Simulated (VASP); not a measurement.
# K (Fm-3m) in VASP: single point with PBEsol

Aim: the single point of K with PBEsol.

Program: VASP 6.6.1. These are calculated values, not measurements. Logs are shortened: lines on timing, memory, paths and dates and some standing lists are left out, and cuts for length are marked.

### Step 1. The cell of the first run

Symmetry: Fm-3m, No. 225, cubic system. The conventional cell has a = 6.159 Å, b = 6.159 Å, c = 6.159 Å, α = 90.00°, β = 90.00°, γ = 90.00°. K (site symmetry m-3m) has 12 K at 4.36 Å within 5.7 Å.

This isn't the form of K at room conditions, which is bcc.

### Step 2. Single point, PBEsol (58.41 Å³/atom)

Input file INCAR:

```
SYSTEM = K
  ALGO = Normal
  EDIFF = 1E-6
  ENCUT = 500
  GGA = PS
  GGA_COMPAT = .False.
  ISIF = 2
  ISMEAR = -1
  LASPH = .True.
  LCHARG = .False.
  LREAL = .False.
  LWAVE = .False.
  NBANDS = 10
  NELM = 120
  PREC = Accurate
  SIGMA = 0.08
```

Input file KPOINTS:

```
k-points
0
Gamma
  11 11 11
  0 0 0
```

Input file POSCAR:

```
K
1.0
    0.0000000000      3.0796013603      3.0796013603
    3.0796013603      0.0000000000      3.0796013603
    3.0796013603      3.0796013603      0.0000000000
K
1
Direct
    0.0000000000      0.0000000000      0.0000000000
```

Potentials or basis: VASP PAW PBE potentials, release 64 (K_sv).

Started as:

```console
> cat potpaw_PBE.64/K_sv/POTCAR > POTCAR
> mpirun -np 1 vasp_std > vasp.out
```

OUTCAR:

```text
SYSTEM = K
   EDIFF = 1E-6
   ENCUT = 500
   GGA = PS
   ISIF = 2
   ISMEAR = -1
   LASPH = .True.
   LREAL = .False.
   NELM = 120
   PREC = Accurate

 ion  position               nearest neighbor table
   1  0.000  0.000  0.000-

  LATTYP: Found a face centered cubic cell.
 ALAT       =     6.1592027206

  Lattice vectors:

 A1 = (   0.0000000000,   3.0796013603,   3.0796013603)
 A2 = (   3.0796013603,   0.0000000000,   3.0796013603)
 A3 = (   3.0796013603,   3.0796013603,   0.0000000000)

Analysis of symmetry for initial positions (statically):
=====================================================================
 Subroutine PRICEL returns:
 Original cell was already a primitive cell.

 Routine SETGRP: Setting up the symmetry group for a
 face centered cubic supercell.

 Subroutine GETGRP returns: Found 48 space group operations
 (whereof 48 operations were pure point group operations)
 out of a pool of 48 trial point group operations.

The static configuration has the point symmetry O_h .

Analysis of symmetry for dynamics (positions and initial velocities):
=====================================================================
 Subroutine PRICEL returns:
 Original cell was already a primitive cell.

 Routine SETGRP: Setting up the symmetry group for a
 face centered cubic supercell.

 Subroutine GETGRP returns: Found 48 space group operations
 (whereof 48 operations were pure point group operations)
 out of a pool of 48 trial point group operations.

The dynamic configuration has the point symmetry O_h .

 Subroutine INISYM returns: Found 48 space group operations
 (whereof 48 operations are pure point group operations),
 and found     1 'primitive' translations

----------------------------------------------------------------------------------------

                                     Primitive cell

  volume of cell :      58.4135

  direct lattice vectors                    reciprocal lattice vectors
     0.000000000  3.079601360  3.079601360    -0.162358676  0.162358676  0.162358676
     3.079601360  0.000000000  3.079601360     0.162358676 -0.162358676  0.162358676
     3.079601360  3.079601360  0.000000000     0.162358676  0.162358676 -0.162358676

  length of vectors
     4.355214010  4.355214010  4.355214010     0.281213476  0.281213476  0.281213476

  position of ions in fractional coordinates (direct lattice)
     0.000000000  0.000000000  0.000000000

[... 77 lines left out ...]
   EDIFFG = 0.1E-04   stopping-criterion for IOM
   NSW    =      0    number of steps for IOM
   IBRION =     -1    ionic relax: 0-MD 1-quasi-New 2-CG
   NFREE  =      0    steps in history (QN), initial steepest desc. (CG)
   ISIF   =      2    stress and relaxation
   ISYM   =      2    0-nonsym 1-usesym 2-fastsym
   POTIM  = 0.5000    time-step for ionic-motion
   TEBEG  =    0.0;   TEEND  =   0.0 temperature during run
   PSTRESS=    0.0 pullay stress
   NELECT =       9.0000    total number of electrons
   NUPDOWN=      -1.0000    fix difference up-down
   EMIN   =  10.00;   EMAX   =-10.00  energy-range for DOS
   EFERMI =   0.00;   METHOD = LEGACY
   ISMEAR =    -1;   SIGMA  =   0.08  broadening in eV -4-tet -1-fermi 0-gaus
   EFERMI_NEDOS =   21; number of points for ismear=-14 and -15
   IALGO  =     38    algorithm
   IMIX   =      4    mixing-type and parameters
     AMIX     =   0.40;   BMIX     =  1.00
     AMIX_MAG =   1.60;   BMIX_MAG =  1.00
  volume/ion in A,a.u.               =      58.41       394.19
  Fermi-wavevector in a.u.,A,eV,Ry     =   0.877643  1.658505 10.479983  0.770257
  Thomas-Fermi vector in A             =   1.997620
   LORBIT       =      0    0 simple, 1 ext, 2 COOP (PROOUT), +10 PAW based schemes
   GGA     = PS    functional components
   LHFCALC =     F    Hartree Fock is set to
   AEXX    =    0.0000 exact exchange contribution
   IVDW    =     0    specifies the selected vdW correction
   LEPSILON=     F    determine dielectric tensor
   LRPA    =     F    only Hartree local field effects (RPA)
 non-spin polarized calculation
  energy-cutoff  :      500.00
  volume of cell :       58.41
 maximum number of plane-waves:      1496
   NGX = 15   NGY = 15   NGZ = 15

 number of electron       8.9999999 magnetization

 Free energy of the ion-electron system (eV)
  ---------------------------------------------------
  ext. energy  EPLUGINS =         0.00000000
  ---------------------------------------------------
  free energy    TOTEN  =        -1.10484825 eV

  energy without entropy =       -1.08921771  energy(sigma->0) =       -1.09703298

 E-fermi :   0.4117     XC(G=0):  -6.3055

 val. band max:        0.4035540231   @ k =   0.4545   0.0000   0.0000
 cond. band min:       0.4496033401   @ k =  -0.2727   0.2727   0.0909
 fundamental gap:      0.0460493170
 Fermi energy:         0.4117248615

 k-point     1 :       0.0000    0.0000    0.0000
  band No.  band energies     occupation
      1     -31.4852      2.00000
      2     -14.9696      2.00000
      3     -14.9696      2.00000
      4     -14.9696      2.00000
      5      -2.1146      2.00000
      6       4.7964      0.00000
      7       4.7964      0.00000
      8       4.7964      0.00000
      9       6.2516      0.00000
     10       6.2516      0.00000
[... 287 lines left out ...]
 k-point    24 :      -0.1818    0.1818    0.0000
  band No.  band energies     occupation
      1     -31.4777      2.00000
      2     -15.0530      2.00000
      3     -15.0040      2.00000
      4     -14.9796      2.00000
      5      -0.9235      2.00000
      6       3.2338      0.00000
      7       4.0535      0.00000
      8       5.2545      0.00000
      9       5.4787      0.00000
     10       6.7395      0.00000

 [... further k-points ...]

------------------------ aborting loop because EDIFF is reached ----------------------------------------

  FORCE on cell =-STRESS in cart. coord.  units (eV):
  Direction    XX          YY          ZZ          XY          YZ          ZX
  --------------------------------------------------------------------------------------
  -------------------------------------------------------------------------------------
  Total        0.3777562      0.3777562      0.3777562      0.0000000      0.0000000      0.0000000
  in kB       10.3611674     10.3611674     10.3611674      0.0000000      0.0000000      0.0000000
  external PRESSURE =      10.3611674 kB  Pullay stress =       0.0000000 kB

 VOLUME and BASIS-vectors are now :
 -----------------------------------------------------------------------------
  energy-cutoff  :      500.00
  volume of cell :       58.41
      direct lattice vectors                 reciprocal lattice vectors
     0.000000000  3.079601360  3.079601360    -0.162358676  0.162358676  0.162358676
     3.079601360  0.000000000  3.079601360     0.162358676 -0.162358676  0.162358676
     3.079601360  3.079601360  0.000000000     0.162358676  0.162358676 -0.162358676

 POSITION                                       TOTAL-FORCE (eV/Angst)
 -----------------------------------------------------------------------------------
      0.00000      0.00000      0.00000         0.000000      0.000000     -0.000000
 -----------------------------------------------------------------------------------
    total drift:                                0.000000      0.000000      0.000000

  FREE ENERGIE OF THE ION-ELECTRON SYSTEM (eV)
  ---------------------------------------------------
  free  energy   TOTEN  =        -1.1048482523 eV

  energy  without entropy=       -1.0892177072  energy(sigma->0) =       -1.09703298
```

OSZICAR:

```text
N       E                     dE             d eps       ncg     rms          rms(c)
DAV:   1     0.463326208721E+02    0.46333E+02   -0.36979E+03  1120   0.697E+02
DAV:   2     0.360202896479E+00   -0.45972E+02   -0.45243E+02  1214   0.199E+02
DAV:   3    -0.106078044467E+01   -0.14210E+01   -0.14148E+01  1692   0.274E+01
DAV:   4    -0.110726318986E+01   -0.46483E-01   -0.46198E-01  1484   0.438E+00
DAV:   5    -0.110920150970E+01   -0.19383E-02   -0.19381E-02  1744   0.615E-01    0.264E+00
DAV:   6    -0.110568204594E+01    0.35195E-02   -0.55819E-03  1470   0.552E-01    0.173E+00
DAV:   7    -0.110488740580E+01    0.79464E-03   -0.90992E-03  1440   0.642E-01    0.117E-01
DAV:   8    -0.110483997428E+01    0.47432E-04   -0.12325E-03  1586   0.344E-01    0.351E-02
DAV:   9    -0.110484824513E+01   -0.82709E-05   -0.23016E-05  1498   0.415E-02    0.152E-02
DAV:  10    -0.110484850281E+01   -0.25768E-06   -0.10395E-05  1504   0.253E-02    0.403E-03
DAV:  11    -0.110484825228E+01    0.25054E-06   -0.11382E-07   806   0.354E-03
   1 F= -.11048483E+01 E0= -.10970330E+01  d E =-.156305E-01
```

It took 17 s on 1 thread of Intel Xeon (Emerald Rapids), shared host; peak memory 0.18 GiB.

Results:

```
Free energy            : -1.1048 eV
Pressure               : 1.0 GPa
Band gap on the k mesh : zero (an odd number of electrons rules out a gap without spin polarisation)
```

Caveat: the PAW data sets were made with another functional, which shifts forces and pressure a little.

The gap in the log of VASP goes by the Fermi energy; the results here count the filled bands.